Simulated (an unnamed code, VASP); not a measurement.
**NaHF2 in VASP and in the unnamed code**

```
CELL_PARAMETERS angstrom
1.69729 0.97993 4.57083
-1.69729 0.97993 4.57083
0.00000 -1.95986 4.57083
ATOMIC_POSITIONS crystal
Na 0.00000 0.00000 0.00000
H 0.50829 0.50829 0.50829
F 0.57463 0.57463 0.57463
F 0.41708 0.41708 0.41708
```

Change from the starting cell: shortest bond scaled by 0.8, PAW files, source dft.

Alike in both runs: task single point; functional LDA; k mesh 7 × 7 × 7; occupations fermi-dirac, width 0.03 eV; no spin polarisation.

|  | VASP | unnamed code |
| --- | --- | --- |
| version | VASP 6.6.1 | unnamed code |
| potentials or method | VASP PAW LDA potentials, release 64 (Na_pv, H, F) | PAW with other files of the unnamed code's library (source dft), scalar-relativistic |
| plane-wave cutoff (eV) | 520 | 1050 |
| valence electrons in the cell | 22 | 24 |

```tsv
	VASP	unnamed code	unnamed code less VASP
gap on the k mesh at the Fermi level (eV)	6.24	6.25	+0.008
pressure (GPa)	6.8	6.5	-0.25
traceless stress, the component that is largest in VASP (GPa)	18.33	17.19	-1.133
rms of the force components (eV/Å)	2.765	2.584	-0.1815
```

LDA's correlation is that of Perdew and Zunger in VASP and of Perdew and Wang (1992) in the unnamed code. Atom by atom the forces differ by 0.186 eV/Å (rms over components). VASP's potentials hold 22 valence electrons a cell and the unnamed code's 24, so a difference there can come from the potentials and not from the codes.

Run times:

- unnamed code: 3.1 s of wall time on 1 thread of an AMD EPYC 9R45 (Zen 5), started by `dft run input.yaml --threads 1 --pin off --max-ram 3072MiB --backend cpu --events-out ev --progress --plain --runs-dir out`.

Each time is that of a single run on a shared host, so it is rough. A run may also have computed things that aren't shown. The unnamed code was a development build. These times show the scale of the cost.
